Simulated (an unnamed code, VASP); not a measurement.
## Two plane-wave programs on CaF2

```
Ca F
1.0
     3.68909    0.00000    0.00000
     0.00000    3.68909    0.00000
     0.00000    0.00000    3.12284
Ca F
1 2
Direct
  0.00000 0.00000 0.50000
  0.00000 0.50000 0.00000
  0.50000 0.00000 0.00000
```

Alike in both runs: task single point; functional PBEsol; k mesh 8 × 8 × 8; occupations gaussian, width 0.05 eV; no spin polarisation.

|  | VASP | unnamed code |
| --- | --- | --- |
| version | VASP 6.6.1 | unnamed code |
| potentials or method | VASP PAW PBE potentials, release 64 (Ca_sv, F), cutoff 600 eV | scalar-relativistic, plane waves, PAW |
| valence electrons in the cell | 24 | 24 |

|  | VASP | unnamed code | unnamed code less VASP |
| --- | --- | --- | --- |
| gap on the k mesh at the Fermi level (eV) | 4.84 | 4.85 | +0.014 |
| least direct gap on the mesh (eV) | 5.42 | 5.43 | +0.013 |
| pressure (GPa) | -4.0 | -4.1 | -0.12 |
| traceless stress, the component that is largest in VASP (GPa) | -6.32 | -6.44 | -0.119 |

VASP's potentials were made for PBE, not for PBEsol. The functional is the same, so the differences come from potentials, cutoffs and numerics.

Run times:

- unnamed code: 4.8 s of wall time on 1 thread (processor not recorded), started by `dft run input.yaml --threads 1 --pin off --max-ram 1228MiB --backend cpu --events-out ev --progress --plain --runs-dir out`.

Each time is that of a single run on a host shared with other jobs, which can slow it. A run may also have computed things that aren't shown. The unnamed code was a development build. These times show the scale of the cost.
